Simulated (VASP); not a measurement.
# InSb (F-43m) in VASP: a series of runs, part 2 of 3

VASP 6.6.1. The steps go on from the part before.

### Step 3. Relaxation of cell and atoms, LDA

INCAR

```
PREC = Accurate
ENCUT = 600
EDIFF = 1E-7
ISMEAR = -1
SIGMA = 0.02
LREAL = F
LASPH = T
NELM = 100
ALGO = Normal
ISIF = 3
LWAVE = F
LCHARG = F
IBRION = 2
NSW = 80
EDIFFG = -0.005
```

KPOINTS

```
Automatic mesh
0
Gamma
  6 6 6
```

POSCAR

```
InSb
1.0
    0.0000000000      3.3187602246      3.3187602246
    3.3187602246      0.0000000000      3.3187602246
    3.3187602246      3.3187602246      0.0000000000
In Sb
1 1
Direct
    0.0000000000      0.0000000000      0.0000000000
    0.2500000000      0.2500000000      0.2500000000
```

Potentials or basis: VASP PAW LDA potentials, release 64 (In_d, Sb).

Started as:

```console
cat potpaw_LDA.64/In_d/POTCAR potpaw_LDA.64/Sb/POTCAR > POTCAR
mpirun -np 1 vasp_std > vasp.out
```

OUTCAR:

```text
PREC = Accurate
   ENCUT = 600
   EDIFF = 1E-7
   ISMEAR = -1
   LREAL = F
   LASPH = T
   NELM = 100
   ISIF = 3
   IBRION = 2
   NSW = 80
   EDIFFG = -0.005

 ion  position               nearest neighbor table
   1  0.000  0.000  0.000-   2 2.87   2 2.87   2 2.87   2 2.87
   2  0.250  0.250  0.250-   1 2.87   1 2.87   1 2.87   1 2.87

  LATTYP: Found a face centered cubic cell.
 ALAT       =     6.6375204492

  Lattice vectors:

 A1 = (   0.0000000000,   3.3187602246,   3.3187602246)
 A2 = (   3.3187602246,   0.0000000000,   3.3187602246)
 A3 = (   3.3187602246,   3.3187602246,   0.0000000000)

Analysis of symmetry for initial positions (statically):
=====================================================================
 Subroutine PRICEL returns:
 Original cell was already a primitive cell.

 Routine SETGRP: Setting up the symmetry group for a
 face centered cubic supercell.

 Subroutine GETGRP returns: Found 24 space group operations
 (whereof 24 operations were pure point group operations)
 out of a pool of 48 trial point group operations.

The static configuration has the point symmetry T_d .

Analysis of symmetry for dynamics (positions and initial velocities):
=====================================================================
 Subroutine PRICEL returns:
 Original cell was already a primitive cell.

 Routine SETGRP: Setting up the symmetry group for a
 face centered cubic supercell.

 Subroutine GETGRP returns: Found 24 space group operations
 (whereof 24 operations were pure point group operations)
 out of a pool of 48 trial point group operations.

The dynamic configuration has the point symmetry T_d .

 Subroutine INISYM returns: Found 24 space group operations
 (whereof 24 operations are pure point group operations),
 and found     1 'primitive' translations

----------------------------------------------------------------------------------------

                                     Primitive cell

  volume of cell :      73.1068

  direct lattice vectors                    reciprocal lattice vectors
     0.000000000  3.318760225  3.318760225    -0.150658670  0.150658670  0.150658670
     3.318760225  0.000000000  3.318760225     0.150658670 -0.150658670  0.150658670
     3.318760225  3.318760225  0.000000000     0.150658670  0.150658670 -0.150658670

  length of vectors
     4.693435720  4.693435720  4.693435720     0.260948470  0.260948470  0.260948470

  position of ions in fractional coordinates (direct lattice)
     0.000000000  0.000000000  0.000000000
     0.250000000  0.250000000  0.250000000

  ion indices of the primitive-cell ions
   primitive index   ion index
                 1           1
                 2           2

----------------------------------------------------------------------------------------

 KPOINTS: Automatic mesh

Automatic generation of k-mesh.
 Grid dimensions read from file:
 generate k-points for:    6    6    6

 Generating k-lattice:

  Cartesian coordinates                     Fractional coordinates (reciprocal lattice)
    -0.025109778  0.025109778  0.025109778     0.166666667  0.000000000  0.000000000
     0.025109778 -0.025109778  0.025109778     0.000000000  0.166666667  0.000000000
     0.025109778  0.025109778 -0.025109778     0.000000000  0.000000000  0.166666667

  Length of vectors
     0.043491412  0.043491412  0.043491412

  Shift w.r.t. Gamma in fractional coordinates (k-lattice)
     0.000000000  0.000000000  0.000000000

 Subroutine IBZKPT returns following result:
 ===========================================

 Found     16 irreducible k-points:

 Following reciprocal coordinates:
            Coordinates               Weight
  0.000000  0.000000  0.000000      1.000000
  0.166667  0.000000  0.000000      8.000000
  0.333333  0.000000  0.000000      8.000000
  0.500000  0.000000  0.000000      4.000000
  0.166667  0.166667  0.000000      6.000000
  0.333333  0.166667  0.000000     24.000000
[... 8 lines left out ...]
 -0.333333  0.333333  0.166667     24.000000
 -0.333333  0.500000  0.166667     12.000000
   k-points           NKPTS =     16   k-points in BZ     NKDIM =     16   number of bands    NBANDS=     13
   number of dos      NEDOS =    301   number of ions     NIONS =      2
   total plane-waves  NPLWV =  64000
   dimension x,y,z NGX =    40 NGY =   40 NGZ =   40
   dimension x,y,z NGXF=    80 NGYF=   80 NGZF=   80
   ions per type =               1   1
   NGX,Y,Z   is equivalent  to a cutoff of  14.17, 14.17, 14.17 a.u.
   NGXF,Y,Z  is equivalent  to a cutoff of  28.34, 28.34, 28.34 a.u.
 SYSTEM =  unknown system
   PREC   = accura    normal or accurate (medium, high low for compatibility)
   ISTART =      0    job   : 0-new  1-cont  2-samecut
   ICHARG =      2    charge: 1-file 2-atom 10-const
   ISPIN  =      1    spin polarized calculation?
   LNONCOLLINEAR =      F non collinear calculations
   LSORBIT =      F    spin-orbit coupling
   LASPH  =      T    aspherical Exc in radial PAW
   ENCUT  =  600.0 eV  44.10 Ry    6.64 a.u.   9.37  9.37  9.37*2*pi/ulx,y,z
   NELM   =    100;   NELMIN=  2; NELMDL= -5     # of ELM steps
   EDIFF  = 0.1E-06   stopping-criterion for ELM
   LREAL  =      F    real-space projection
   EDIFFG = -.5E-02   stopping-criterion for IOM
   NSW    =     80    number of steps for IOM
   IBRION =      2    ionic relax: 0-MD 1-quasi-New 2-CG
   NFREE  =      1    steps in history (QN), initial steepest desc. (CG)
   ISIF   =      3    stress and relaxation
   ISYM   =      2    0-nonsym 1-usesym 2-fastsym
   POTIM  = 0.5000    time-step for ionic-motion
   TEBEG  =    0.0;   TEEND  =   0.0 temperature during run
   PSTRESS=    0.0 pullay stress
   NELECT =      18.0000    total number of electrons
   NUPDOWN=      -1.0000    fix difference up-down
   EMIN   =  10.00;   EMAX   =-10.00  energy-range for DOS
   EFERMI =   0.00;   METHOD = LEGACY
   ISMEAR =    -1;   SIGMA  =   0.02  broadening in eV -4-tet -1-fermi 0-gaus
   EFERMI_NEDOS =   21; number of points for ismear=-14 and -15
   IALGO  =     38    algorithm
   IMIX   =      4    mixing-type and parameters
     AMIX     =   0.40;   BMIX     =  1.00
     AMIX_MAG =   1.60;   BMIX_MAG =  1.00
  volume/ion in A,a.u.               =      36.55       246.67
  Fermi-wavevector in a.u.,A,eV,Ry     =   1.026077  1.939004 14.324666  1.052833
  Thomas-Fermi vector in A             =   2.159950
   LORBIT       =      0    0 simple, 1 ext, 2 COOP (PROOUT), +10 PAW based schemes
   GGA     = CA    functional components
   LHFCALC =     F    Hartree Fock is set to
   AEXX    =    0.0000 exact exchange contribution
   IVDW    =     0    specifies the selected vdW correction
   LEPSILON=     F    determine dielectric tensor
   LRPA    =     F    only Hartree local field effects (RPA)
 conjugate gradient relaxation of ions
 non-spin polarized calculation
  energy-cutoff  :      600.00
  volume of cell :       73.11
 maximum number of plane-waves:      2457
 NGX is ok and might be reduce to    40

--------------------------------------- Ionic step        1  -------------------------------------------

 number of electron      18.0000000 magnetization

 Free energy of the ion-electron system (eV)
  ---------------------------------------------------
  ext. energy  EPLUGINS =         0.00000000
  ---------------------------------------------------
  free energy    TOTEN  =        -8.13138508 eV

  energy without entropy =       -8.13103145  energy(sigma->0) =       -8.13120827

 E-fermi :   4.1692     XC(G=0):  -8.6917

 val. band max:        4.1553118466   @ k =   0.0000   0.0000   0.0000
 cond. band min:       4.4505096676   @ k =   0.5000   0.0000   0.0000
 fundamental gap:      0.2951978210
 Fermi energy:         4.1691747174

 k-point     1 :       0.0000    0.0000    0.0000
  band No.  band energies     occupation
      1     -10.2693      2.00000
      2     -10.2693      2.00000
      3     -10.2693      2.00000
      4     -10.2010      2.00000
      5     -10.2010      2.00000
      6      -6.1814      2.00000
      7       3.3811      2.00000
      8       4.1553      1.33333
      9       4.1553      1.33333
     10       4.1553      1.33333
     11       7.0623      0.00000
     12       7.0623      0.00000
     13       7.0623      0.00000
[... 307 lines left out ...]
  energy  without entropy=       -8.1864871381  energy(sigma->0) =       -8.18666401

--------------------------------------- Ionic step        3  -------------------------------------------

 number of electron      18.0000001 magnetization

 Free energy of the ion-electron system (eV)
  ---------------------------------------------------
  ext. energy  EPLUGINS =         0.00000000
  ---------------------------------------------------
  free energy    TOTEN  =        -8.19244269 eV

  energy without entropy =       -8.19208907  energy(sigma->0) =       -8.19226588

 E-fermi :   5.0131     XC(G=0):  -9.0297

 val. band max:        4.9992130411   @ k =   0.0000   0.0000   0.0000
 cond. band min:       5.4322486391   @ k =   0.5000   0.0000   0.0000
 fundamental gap:      0.4330355980
 Fermi energy:         5.0130759421

 k-point     1 :       0.0000    0.0000    0.0000
  band No.  band energies     occupation
      1      -9.5873      2.00000
      2      -9.5873      2.00000
      3      -9.5873      2.00000
      4      -9.4976      2.00000
      5      -9.4976      2.00000
      6      -5.8348      2.00000
      7       4.6845      2.00000
      8       4.9992      1.33333
      9       4.9992      1.33333
     10       4.9992      1.33333
     11       7.9020      0.00000
     12       7.9020      0.00000
     13       7.9020      0.00000
[... 267 lines left out ...]
  FREE ENERGIE OF THE ION-ELECTRON SYSTEM (eV)
  ---------------------------------------------------
  free  energy   TOTEN  =        -8.1924426908 eV

  energy  without entropy=       -8.1920890707  energy(sigma->0) =       -8.19226588

 reached required accuracy - stopping structural energy minimisation
```

CONTCAR:

```text
InSb
   1.00000000000000
    -0.0000000000000000    3.2292518607820346    3.2292518607820346
     3.2292518607820346   -0.0000000000000000    3.2292518607820346
     3.2292518607820346    3.2292518607820346    0.0000000000000000
  In              Sb
     1     1
Direct
     0.0000000000000000    0.0000000000000000    0.0000000000000000
     0.2500000000000000    0.2500000000000000    0.2500000000000000

  0.00000000E+00  0.00000000E+00  0.00000000E+00
  0.00000000E+00  0.00000000E+00  0.00000000E+00
```

It took 24 s on 1 thread of Intel Xeon 6975P-C (Granite Rapids), shared host; peak memory 0.2 GiB.

What came out:

| Quantity | Value |
| --- | --- |
| Free energy | -8.1924 eV |
| Relaxed volume | 33.67 Å³/atom |
| Relaxed cell | a = 4.567 Å, b = 4.567 Å, c = 4.567 Å, α = 60.00°, β = 60.00°, γ = 60.00° |
| Space group after relaxing (to 0.1 Å) | F-43m (No. 216) |
| Energy gained by relaxing | 30.5 meV/atom |
| Ionic steps | 3 |
| Pressure after relaxing | 0.0 GPa |
| Band gap on the k mesh | zero (filled and empty bands touch) |

Step by step:
```tsv
step	energy change (eV)	largest force (eV/Å)	pressure (GPa)	volume (Å³)
1	0.0000	0.0000	-3.14	73.11
2	-0.0555	0.0000	1.18	65.78
3	-0.0611	0.0000	0.00	67.35
```

Final structure:
```
In Sb
1.0
     0.00000    3.22925    3.22925
     3.22925    0.00000    3.22925
     3.22925    3.22925    0.00000
In Sb
1 1
Direct
  0.00000 0.00000 0.00000
  0.25000 0.25000 0.25000
```

Levels at points of the mesh, in eV from the Fermi level:
```csv
k point,band 6,band 7,band 8,band 9,band 10,band 11,band 12,band 13
"(0.00, 0.00, 0.00)",-10.85,-0.33,-0.01,-0.01,-0.01,2.89,2.89,2.89
"(0.50, 0.00, 0.00)",-9.45,-5.74,-1.04,-1.04,0.42,3.75,3.75,5.92
"(0.50, 0.50, 0.00)",-8.83,-6.04,-2.32,-2.32,1.21,1.23,8.08,8.08
```

Caveat: semilocal functionals underestimate gaps, and a narrow one can read as zero; spin-orbit coupling is left out, which moves the levels of the heavy elements.

### Step 4. Relaxation of cell and atoms, r2SCAN

POSCAR is that of step 3.

INCAR.step1

```
SYSTEM = InSb
ALGO = Normal ; EDIFF = 1E-4
ENCUT = 600 ; GGA = PE
ISMEAR = -1 ; LASPH = .True.
LCHARG = .False. ; LREAL = .False.
LWAVE = .True. ; NELM = 80
PREC = Accurate ; SIGMA = 0.02
```

INCAR.step2

```
SYSTEM = InSb
ALGO = Normal ; EDIFF = 1E-7
EDIFFG = -0.005 ; ENCUT = 600
IBRION = 2 ; ISIF = 3
ISMEAR = -1 ; ISTART = 1
LASPH = .True. ; LCHARG = .False.
LMIXTAU = .True. ; LREAL = .False.
LWAVE = .False. ; METAGGA = R2SCAN
NELM = 80 ; NSW = 80
PREC = Accurate ; SIGMA = 0.02
```

KPOINTS

```
k-points
0
Gamma
  6 6 6
  0 0 0
```

Potentials or basis: VASP PAW PBE potentials, release 64 (In_d, Sb).

Started as:

```console
cat potpaw_PBE.64/In_d/POTCAR potpaw_PBE.64/Sb/POTCAR > POTCAR
cp INCAR.step1 INCAR
mpirun -np 1 vasp_std > vasp.out
cp INCAR.step2 INCAR
mpirun -np 1 vasp_std > vasp.out
```

Wall time 2.2 min (1 thread of Intel Xeon 6975P-C (Granite Rapids), shared host); peak memory 0.27 GiB.

It converged, with:

```
Free energy                           : -48.7495 eV
Relaxed volume                        : 35.28 Å³/atom
Relaxed cell                          : a = 4.638 Å, b = 4.638 Å, c = 4.638 Å, α = 60.00°, β = 60.00°, γ = 60.00°
Space group after relaxing (to 0.1 Å) : F-43m (No. 216)
Energy gained by relaxing             : 5.6 meV/atom
Ionic steps                           : 3
Pressure after relaxing               : 0.0 GPa
Band gap on the k mesh                : 0.01 eV
```

Step by step:
| step | energy change (eV) | largest force (eV/Å) | pressure (GPa) | volume (Å³) |
| --- | --- | --- | --- | --- |
| 1 | 0.0000 | 0.0000 | -1.38 | 73.11 |
| 2 | -0.0102 | 0.0000 | 0.44 | 69.82 |
| 3 | -0.0111 | 0.0000 | 0.01 | 70.56 |

Final structure:
```
CELL_PARAMETERS angstrom
0.00000 3.27981 3.27981
3.27981 0.00000 3.27981
3.27981 3.27981 0.00000
ATOMIC_POSITIONS crystal
In 0.00000 0.00000 0.00000
Sb 0.25000 0.25000 0.25000
```

Levels at points of the mesh, in eV from the valence-band top:
| k point | band 6 | band 7 | band 8 | band 9 | band 10 | band 11 | band 12 | band 13 |
| --- | --- | --- | --- | --- | --- | --- | --- | --- |
| (0.00, 0.00, 0.00) | -10.88 | 0.00 | 0.00 | 0.00 | 0.01 | 3.22 | 3.22 | 3.22 |
| (0.50, 0.00, 0.00) | -9.53 | -5.60 | -0.99 | -0.99 | 0.76 | 4.09 | 4.09 | 6.48 |
| (0.50, 0.50, 0.00) | -8.92 | -5.91 | -2.23 | -2.23 | 1.57 | 1.63 | 8.51 | 8.51 |

Caveat: the smearing spreads over this small gap; semilocal functionals underestimate gaps, and a narrow one can read as zero; the PAW data sets were made with another functional, which shifts forces and pressure a little; spin-orbit coupling is left out, which moves the levels of the heavy elements.

(Part 2 of 3 ends here.)

The gap in the log of VASP goes by the Fermi energy; the results here count the filled bands.